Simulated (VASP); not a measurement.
# F (C2/m) in VASP: single point with PBE

Aim: the single point of F with PBE.

All numbers are computed with VASP 6.6.1; they aren't measurements. Logs are shortened: lines on timing, memory, paths and dates and some standing lists are left out, and cuts for length are marked.

## 1. The cell of the first run

It takes space group C2/m (No. 12, monoclinic). The conventional cell has a = 5.500 Å, b = 3.280 Å, c = 7.284 Å, α = 90.00°, β = 102.17°, γ = 90.00°. Within 1.9 Å of F (site symmetry m) lie 1 F at 1.45 Å. Within 1.9 Å of F (site symmetry m) lie 1 F at 1.44 Å.

## 2. Single point, PBE

INCAR

```
SYSTEM = F
PREC     = Accurate       ! precision mode
ENCUT    = 600            ! plane-wave cutoff, eV
EDIFF    = 1E-6           ! SCF threshold, eV
ISMEAR   = 0              ! smearing method
SIGMA    = 0.01           ! smearing width, eV
LREAL    = .FALSE.        ! projectors in reciprocal space
LASPH    = .TRUE.         ! aspherical terms in the spheres
NELM     = 120            ! most SCF steps
ALGO     = Normal         ! electronic algorithm
ISIF     = 2              ! what is computed and relaxed
LWAVE    = .FALSE.        ! write WAVECAR
LCHARG   = .FALSE.        ! write CHGCAR
GGA      = PE             ! functional
NBANDS   = 22             ! bands
GGA_COMPAT= .FALSE.
```

KPOINTS

```
regular mesh
0
G
  4 4 2
  0 0 0
```

POSCAR

```
F
1.0
    2.7500000000     -1.6400000000      0.0000000000
    2.7500000000      1.6400000000      0.0000000000
   -1.5360119809      0.0000000000      7.1200165312
F
4
Direct
    0.4950000000      0.4950000000      0.4000000000
    0.5050000000      0.5050000000      0.6000000000
    0.9496000000      0.9496000000      0.9004000000
    0.0504000000      0.0504000000      0.0996000000
```

Potentials or basis: VASP PAW PBE potentials, release 64 (F).

Started as:

```console
cat potpaw_PBE.64/F/POTCAR > POTCAR
mpirun -np 1 vasp_std > vasp.out
```

OUTCAR:

```text
SYSTEM = F
   PREC = Accurate
   ENCUT = 600
   EDIFF = 1E-6
   ISMEAR = 0
   LREAL = .FALSE.
   LASPH = .TRUE.
   NELM = 120
   ISIF = 2
   GGA = PE

 ion  position               nearest neighbor table
   1  0.495  0.495  0.400-   2 1.45
   2  0.505  0.505  0.600-   1 1.45
   3  0.950  0.950  0.900-   4 1.44
   4  0.050  0.050  0.100-   3 1.44

  LATTYP: Found a base centered monoclinic cell.
 ALAT       =     5.5000000000
 B/A-ratio  =     0.5963636364
 C/A-ratio  =     1.3243300906
 COS(beta)  =    -0.2108801330

  Lattice vectors:

 A1 = (   2.7500000000,  -1.6400000000,   0.0000000000)
 A2 = (   2.7500000000,   1.6400000000,   0.0000000000)
 A3 = (  -1.5360119809,   0.0000000000,   7.1200165312)

Analysis of symmetry for initial positions (statically):
=====================================================================
 Subroutine PRICEL returns:
 Original cell was already a primitive cell.

 Routine SETGRP: Setting up the symmetry group for a
 base centered monoclinic supercell.

 Subroutine GETGRP returns: Found  4 space group operations
 (whereof  4 operations were pure point group operations)
 out of a pool of  4 trial point group operations.

The static configuration has the point symmetry C_2h.

Analysis of symmetry for dynamics (positions and initial velocities):
=====================================================================
 Subroutine PRICEL returns:
 Original cell was already a primitive cell.

 Routine SETGRP: Setting up the symmetry group for a
 base centered monoclinic supercell.

 Subroutine GETGRP returns: Found  4 space group operations
 (whereof  4 operations were pure point group operations)
 out of a pool of  4 trial point group operations.

The dynamic configuration has the point symmetry C_2h.

 Subroutine INISYM returns: Found  4 space group operations
 (whereof  4 operations are pure point group operations),
 and found     1 'primitive' translations

----------------------------------------------------------------------------------------

                                     Primitive cell

[... 75 lines left out ...]
   ISTART =      0    job   : 0-new  1-cont  2-samecut
   ICHARG =      2    charge: 1-file 2-atom 10-const
   ISPIN  =      1    spin polarized calculation?
   LNONCOLLINEAR =      F non collinear calculations
   LSORBIT =      F    spin-orbit coupling
   LASPH  =      T    aspherical Exc in radial PAW
   ENCUT  =  600.0 eV  44.10 Ry    6.64 a.u.   6.39  6.39 14.55*2*pi/ulx,y,z
   NELM   =    120;   NELMIN=  2; NELMDL= -5     # of ELM steps
   EDIFF  = 0.1E-05   stopping-criterion for ELM
   LREAL  =      F    real-space projection
   EDIFFG = 0.1E-04   stopping-criterion for IOM
   NSW    =      0    number of steps for IOM
   IBRION =     -1    ionic relax: 0-MD 1-quasi-New 2-CG
   NFREE  =      0    steps in history (QN), initial steepest desc. (CG)
   ISIF   =      2    stress and relaxation
   ISYM   =      2    0-nonsym 1-usesym 2-fastsym
   POTIM  = 0.5000    time-step for ionic-motion
   TEBEG  =    0.0;   TEEND  =   0.0 temperature during run
   PSTRESS=    0.0 pullay stress
   NELECT =      28.0000    total number of electrons
   NUPDOWN=      -1.0000    fix difference up-down
   EMIN   =  10.00;   EMAX   =-10.00  energy-range for DOS
   EFERMI =   0.00;   METHOD = LEGACY
   ISMEAR =     0;   SIGMA  =   0.01  broadening in eV -4-tet -1-fermi 0-gaus
   EFERMI_NEDOS =   21; number of points for ismear=-14 and -15
   IALGO  =     38    algorithm
   IMIX   =      4    mixing-type and parameters
     AMIX     =   0.40;   BMIX     =  1.00
     AMIX_MAG =   1.60;   BMIX_MAG =  1.00
  volume/ion in A,a.u.               =      16.06       108.35
  Fermi-wavevector in a.u.,A,eV,Ry     =   1.241362  2.345833 20.966289  1.540979
  Thomas-Fermi vector in A             =   2.375763
   LORBIT       =      0    0 simple, 1 ext, 2 COOP (PROOUT), +10 PAW based schemes
   GGA     = PE    functional components
   LHFCALC =     F    Hartree Fock is set to
   AEXX    =    0.0000 exact exchange contribution
   IVDW    =     0    specifies the selected vdW correction
   LEPSILON=     F    determine dielectric tensor
   LRPA    =     F    only Hartree local field effects (RPA)
 non-spin polarized calculation
 Gauss-broadening in eV      SIGMA  =   0.01
  energy-cutoff  :      600.00
  volume of cell :       64.22
 maximum number of plane-waves:      2157
 NGX is ok and might be reduce to    28

 number of electron      28.0000004 magnetization

 Free energy of the ion-electron system (eV)
  ---------------------------------------------------
  ext. energy  EPLUGINS =         0.00000000
  ---------------------------------------------------
  free energy    TOTEN  =        -7.28734890 eV

  energy without entropy =       -7.28734890  energy(sigma->0) =       -7.28734890

 E-fermi :  -5.1082     XC(G=0):  -7.6278

 val. band max:       -5.2098988875   @ k =   0.0000   0.0000   0.0000
 cond. band min:      -2.9270482151   @ k =   0.0000   0.0000   0.0000
 fundamental gap:      2.2828506724
 Fermi energy:        -5.1082231644

 k-point     1 :       0.0000    0.0000    0.0000
  band No.  band energies     occupation
      1     -29.7912      2.00000
      2     -29.6414      2.00000
      3     -24.1061      2.00000
      4     -23.7723      2.00000
      5     -11.7380      2.00000
      6     -10.8763      2.00000
[... 339 lines left out ...]
     21      11.5709      0.00000
     22      11.9681      0.00000

------------------------ aborting loop because EDIFF is reached ----------------------------------------

  FORCE on cell =-STRESS in cart. coord.  units (eV):
  Direction    XX          YY          ZZ          XY          YZ          ZX
  --------------------------------------------------------------------------------------
  -------------------------------------------------------------------------------------
  Total        0.1299489      0.1481638     -1.4467634      0.0000000      0.0000000      0.0304894
  in kB        3.2418700      3.6962816    -36.0927993      0.0000000      0.0000000      0.7606284
  external PRESSURE =      -9.7182159 kB  Pullay stress =       0.0000000 kB

 VOLUME and BASIS-vectors are now :
 -----------------------------------------------------------------------------
  energy-cutoff  :      600.00
  volume of cell :       64.22
      direct lattice vectors                 reciprocal lattice vectors
     2.750000000 -1.640000000  0.000000000     0.181818182 -0.304878049  0.039223913
     2.750000000  1.640000000  0.000000000     0.181818182  0.304878049  0.039223913
    -1.536011981  0.000000000  7.120016531     0.000000000  0.000000000  0.140449112

 POSITION                                       TOTAL-FORCE (eV/Angst)
 -----------------------------------------------------------------------------------
      2.10810      0.00000      2.84801        -0.112446      0.000000      0.601310
      1.85589      0.00000      4.27201         0.112446      0.000000     -0.601310
      3.83977      0.00000      6.41086         0.064973      0.000000      0.427820
      0.12421      0.00000      0.70915        -0.064973      0.000000     -0.427820
 -----------------------------------------------------------------------------------
    total drift:                                0.000000      0.000000      0.000000

  FREE ENERGIE OF THE ION-ELECTRON SYSTEM (eV)
  ---------------------------------------------------
  free  energy   TOTEN  =        -7.2873489006 eV

  energy  without entropy=       -7.2873489006  energy(sigma->0) =       -7.28734890
```

It took 18 s on 1 thread of Intel Xeon Platinum 8375C at 2.90GHz (Ice Lake), shared host; peak memory 0.19 GiB.

What came out:

| Quantity | Value |
| --- | --- |
| Free energy | -7.2873 eV |
| Pressure | -1.0 GPa |
| Largest force | 0.612 eV/Å |
| Band gap on the k mesh | 2.28 eV |

Forces on the atoms (eV/Å):
```
F   -0.112  0.000  0.601
F    0.112  0.000 -0.601
F    0.065  0.000  0.428
F   -0.065  0.000 -0.428
```

Levels at points of the mesh, in eV from the valence-band top:
| k point | band 10 | band 11 | band 12 | band 13 | band 14 | band 15 | band 16 | band 17 | band 18 | band 19 |
| --- | --- | --- | --- | --- | --- | --- | --- | --- | --- | --- |
| (0.00, 0.00, 0.00) | -3.00 | -0.25 | -0.19 | -0.08 | 0.00 | 2.28 | 3.37 | 9.18 | 11.22 | 12.49 |
| (0.50, 0.00, 0.00) | -3.19 | -0.64 | -0.63 | -0.22 | -0.21 | 2.94 | 3.00 | 13.75 | 13.80 | 15.59 |
| (0.50, 0.50, 0.00) | -3.16 | -0.75 | -0.43 | -0.39 | -0.04 | 2.71 | 3.17 | 13.98 | 14.26 | 14.44 |
| (0.00, 0.00, 0.50) | -3.02 | -0.14 | -0.13 | -0.13 | -0.12 | 2.79 | 2.85 | 9.94 | 9.95 | 14.74 |
| (0.50, 0.00, 0.50) | -3.10 | -0.72 | -0.45 | -0.37 | -0.05 | 2.81 | 3.07 | 13.93 | 14.22 | 14.52 |
| (0.50, 0.50, 0.50) | -3.27 | -0.61 | -0.60 | -0.23 | -0.22 | 2.93 | 2.99 | 13.86 | 14.01 | 15.27 |

Caveat: the k points lie up to 0.56 Å⁻¹ apart. A hybrid or GW would open this gap; PBE tends to underestimate it.
